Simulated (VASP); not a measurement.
# Al (Fm-3m) in VASP: relaxation of cell and atoms with PBEsol

Aim: the relaxation of cell and atoms of Al with PBEsol.

All numbers are computed with VASP 6.6.1; they aren't measurements. Logs are shortened: lines on timing, memory, paths and dates and some standing lists are left out, and cuts for length are marked.

## 1. The cell of the first run

It takes space group Fm-3m (No. 225, cubic). The conventional cell has a = 3.567 Å, b = 3.567 Å, c = 3.567 Å, α = 90.00°, β = 90.00°, γ = 90.00°. Within 3.3 Å of Al (site symmetry m-3m) lie 12 Al at 2.52 Å.

## 2. Relaxation of cell and atoms, PBEsol, target pressure 63 GPa, at which the enthalpy is minimised

The input, INCAR:

```
  ALGO = Normal
  EDIFF = 1E-7
  EDIFFG = -0.005
  ENCUT = 500
  GGA = PS
  GGA_COMPAT = F
  IBRION = 2
  ISIF = 3
  ISMEAR = -1
  LASPH = T
  LCHARG = F
  LREAL = F
  LWAVE = F
  NELM = 120
  NELMIN = 4
  NSW = 32
  PREC = Accurate
  PSTRESS = 630.0
  SIGMA = 0.05
```

The input, KPOINTS:

```
k-points
0
Gamma
  18 18 18
```

The input, POSCAR:

```
Al
1.0
    0.0000000000      1.7836957866      1.7836957866
    1.7836957866      0.0000000000      1.7836957866
    1.7836957866      1.7836957866      0.0000000000
Al
1
Direct
    0.0000000000      0.0000000000      0.0000000000
```

Potentials or basis: VASP PAW PBE potentials, release 64 (Al).

Started as:

```bash
cat potpaw_PBE.64/Al/POTCAR > POTCAR
mpirun -np 1 vasp_std > vasp.out
```

OUTCAR:

```text
EDIFF = 1E-7
   EDIFFG = -0.005
   ENCUT = 500
   GGA = PS
   IBRION = 2
   ISIF = 3
   ISMEAR = -1
   LASPH = T
   LREAL = F
   NELM = 120
   NELMIN = 4
   NSW = 32
   PREC = Accurate
   PSTRESS = 630.0

 ion  position               nearest neighbor table
   1  0.000  0.000  0.000-

  LATTYP: Found a face centered cubic cell.
 ALAT       =     3.5673915732

  Lattice vectors:

 A1 = (   0.0000000000,   1.7836957866,   1.7836957866)
 A2 = (   1.7836957866,   0.0000000000,   1.7836957866)
 A3 = (   1.7836957866,   1.7836957866,   0.0000000000)

Analysis of symmetry for initial positions (statically):
=====================================================================
 Subroutine PRICEL returns:
 Original cell was already a primitive cell.

 Routine SETGRP: Setting up the symmetry group for a
 face centered cubic supercell.

 Subroutine GETGRP returns: Found 48 space group operations
 (whereof 48 operations were pure point group operations)
 out of a pool of 48 trial point group operations.

The static configuration has the point symmetry O_h .

Analysis of symmetry for dynamics (positions and initial velocities):
=====================================================================
 Subroutine PRICEL returns:
 Original cell was already a primitive cell.

 Routine SETGRP: Setting up the symmetry group for a
 face centered cubic supercell.

 Subroutine GETGRP returns: Found 48 space group operations
 (whereof 48 operations were pure point group operations)
 out of a pool of 48 trial point group operations.

The dynamic configuration has the point symmetry O_h .

 Subroutine INISYM returns: Found 48 space group operations
 (whereof 48 operations are pure point group operations),
 and found     1 'primitive' translations

----------------------------------------------------------------------------------------

                                     Primitive cell

  volume of cell :      11.3499

  direct lattice vectors                    reciprocal lattice vectors
     0.000000000  1.783695787  1.783695787    -0.280316859  0.280316859  0.280316859
     1.783695787  0.000000000  1.783695787     0.280316859 -0.280316859  0.280316859
     1.783695787  1.783695787  0.000000000     0.280316859  0.280316859 -0.280316859

  length of vectors
     2.522526773  2.522526773  2.522526773     0.485523042  0.485523042  0.485523042

[... 78 lines left out ...]
   EDIFF  = 0.1E-06   stopping-criterion for ELM
   LREAL  =      F    real-space projection
   EDIFFG = -.5E-02   stopping-criterion for IOM
   NSW    =     32    number of steps for IOM
   IBRION =      2    ionic relax: 0-MD 1-quasi-New 2-CG
   NFREE  =      1    steps in history (QN), initial steepest desc. (CG)
   ISIF   =      3    stress and relaxation
   ISYM   =      2    0-nonsym 1-usesym 2-fastsym
   POTIM  = 0.5000    time-step for ionic-motion
   TEBEG  =    0.0;   TEEND  =   0.0 temperature during run
   PSTRESS=  630.0 pullay stress
   NELECT =       3.0000    total number of electrons
   NUPDOWN=      -1.0000    fix difference up-down
   EMIN   =  10.00;   EMAX   =-10.00  energy-range for DOS
   EFERMI =   0.00;   METHOD = LEGACY
   ISMEAR =    -1;   SIGMA  =   0.05  broadening in eV -4-tet -1-fermi 0-gaus
   EFERMI_NEDOS =   21; number of points for ismear=-14 and -15
   IALGO  =     38    algorithm
   IMIX   =      4    mixing-type and parameters
     AMIX     =   0.40;   BMIX     =  1.00
     AMIX_MAG =   1.60;   BMIX_MAG =  1.00
  volume/ion in A,a.u.               =      11.35        76.59
  Fermi-wavevector in a.u.,A,eV,Ry     =   1.050633  1.985409 15.018521  1.103830
  Thomas-Fermi vector in A             =   2.185644
   LORBIT       =      0    0 simple, 1 ext, 2 COOP (PROOUT), +10 PAW based schemes
   GGA     = PS    functional components
   LHFCALC =     F    Hartree Fock is set to
   AEXX    =    0.0000 exact exchange contribution
   IVDW    =     0    specifies the selected vdW correction
   LEPSILON=     F    determine dielectric tensor
   LRPA    =     F    only Hartree local field effects (RPA)
 conjugate gradient relaxation of ions
 non-spin polarized calculation
  energy-cutoff  :      500.00
  volume of cell :       11.35
 maximum number of plane-waves:       302
   NGX =  9   NGY =  9   NGZ =  9

--------------------------------------- Ionic step        1  -------------------------------------------

 number of electron       3.0000000 magnetization

 Free energy of the ion-electron system (eV)
  ---------------------------------------------------
  ext. energy  EPLUGINS =         0.00000000
  ---------------------------------------------------
  free energy    TOTEN  =        -3.39159358 eV

  energy without entropy =       -3.38900638  energy(sigma->0) =       -3.39029998

------------------------ aborting loop because EDIFF is reached ----------------------------------------

  FORCE on cell =-STRESS in cart. coord.  units (eV):
  Direction    XX          YY          ZZ          XY          YZ          ZX
  --------------------------------------------------------------------------------------
  -------------------------------------------------------------------------------------
  Total        4.4898458      4.4898458      4.4898458      0.0000000      0.0000000     -0.0000000
  in kB      633.7962267    633.7962267    633.7962267      0.0000000      0.0000000     -0.0000000
  external PRESSURE =       3.7962267 kB  Pullay stress =     630.0000000 kB
[... 61 lines left out ...]
--------------------------------------- Ionic step        3  -------------------------------------------

 number of electron       3.0000000 magnetization

 Free energy of the ion-electron system (eV)
  ---------------------------------------------------
  ext. energy  EPLUGINS =         0.00000000
  ---------------------------------------------------
  free energy    TOTEN  =        -3.39695758 eV

  energy without entropy =       -3.39437130  energy(sigma->0) =       -3.39566444

 E-fermi :  12.3549     XC(G=0): -11.7036

 val. band max:       12.2988273369   @ k =  -0.4444   0.3333   0.1111
 cond. band min:      12.3620805934   @ k =   0.5000   0.3889   0.0000
 fundamental gap:      0.0632532565
 Fermi energy:        12.3548953064

 k-point     1 :       0.0000    0.0000    0.0000
  band No.  band energies     occupation
      1      -1.5168      2.00000
      2      27.2900      0.00000
      3      27.2900      0.00000
      4      27.2900      0.00000
      5      31.9136      0.00000
[... 177 lines left out ...]
 k-point    24 :      -0.2222    0.0556    0.0000
  band No.  band energies     occupation
      1       0.5690      2.00000
      2      17.1255      0.00000
      3      24.1591      0.00000
      4      27.3520      0.00000
      5      30.2193      0.00000

 [... further k-points ...]
[... 5 lines left out ...]
  --------------------------------------------------------------------------------------
  -------------------------------------------------------------------------------------
  Total        4.4689858      4.4689858      4.4689858      0.0000000     -0.0000000     -0.0000000
  in kB      630.0965215    630.0965215    630.0965215      0.0000000     -0.0000000     -0.0000000
  external PRESSURE =       0.0965215 kB  Pullay stress =     630.0000000 kB
[... 20 lines left out ...]
  energy  without entropy=       -3.3943713007  energy(sigma->0) =       -3.39566444

  enthalpy is  TOTEN    =         1.0713436569 eV   P V=        4.4683012399

 reached required accuracy - stopping structural energy minimisation
```

OSZICAR:

```text
N       E                     dE             d eps       ncg     rms          rms(c)
DAV:   1    -0.104091510755E+01   -0.10409E+01   -0.91905E+02  2100   0.323E+02
DAV:   2    -0.342443383075E+01   -0.23835E+01   -0.22590E+01  2580   0.355E+01
[... 16 lines left out ...]
   2 F= 0.10714224E+01 E0= 0.10727146E+01  d E =0.629322E-04
       N       E                     dE             d eps       ncg     rms          rms(c)
DAV:   1    -0.339695849995E+01    0.11965E-01   -0.25274E-04  2260   0.121E-01    0.179E-02
DAV:   2    -0.339695765413E+01    0.84582E-06   -0.13740E-06  2145   0.110E-02    0.603E-03
DAV:   3    -0.339695744454E+01    0.20959E-06   -0.15075E-07  2335   0.283E-03    0.173E-03
DAV:   4    -0.339695760819E+01   -0.16365E-06   -0.20849E-08  1140   0.109E-03    0.121E-03
DAV:   5    -0.339695758294E+01    0.25247E-07   -0.19941E-09  1050   0.447E-04
   3 F= 0.10713437E+01 E0= 0.10726368E+01  d E =-.158526E-04
```

It took 12 s on 1 thread of Intel Xeon 8481C, shared host; peak memory 0.12 GiB.

Results:

```yaml
Free_energy: -3.3970 eV
Relaxed_volume: 11.36 Å³/atom
Relaxed_cell: a = 2.524 Å, b = 2.524 Å, c = 2.524 Å, α = 60.00°, β = 60.00°, γ = 60.00°
Space_group_after_relaxing_to_0.1_Å: Fm-3m (No. 225)
Energy_change_on_relaxing_the_run_minimises_the_enthalpy: -5.4 meV/atom
Ionic_steps: 3
Pressure_after_relaxing: 63.0 GPa
Band_gap_on_the_k_mesh: zero (an odd number of electrons rules out a gap without spin polarisation)
```

The path:
```
step  energy change (eV)  largest force (eV/Å)  pressure (GPa)  volume (Å³)
   1              0.0000                0.0000           63.38        11.35
   2             -0.0173                0.0000           62.18        11.39
   3             -0.0054                0.0000           63.01        11.36
```

Final structure:
```
Al
1.0
     0.00000    1.78441    1.78441
     1.78441    0.00000    1.78441
     1.78441    1.78441    0.00000
Al
1
Direct
  0.00000 0.00000 0.00000
```

Levels at points of the mesh, in eV from the Fermi level:
| k point | band 1 | band 2 | band 3 | band 4 | band 5 |
| --- | --- | --- | --- | --- | --- |
| (0.00, 0.00, 0.00) | -13.87 | 14.94 | 14.94 | 14.94 | 19.56 |
| (0.50, 0.00, 0.00) | -6.08 | -4.88 | 13.38 | 13.38 | 16.15 |
| (0.50, 0.50, 0.00) | -3.72 | -1.88 | 5.35 | 7.76 | 7.76 |

Caveat: the cell is relaxed towards a set pressure, so the run minimises the enthalpy, not the energy; the PAW data sets were made with another functional, which shifts forces and pressure a little.

The gap in the log of VASP goes by the Fermi energy; the results here count the filled bands.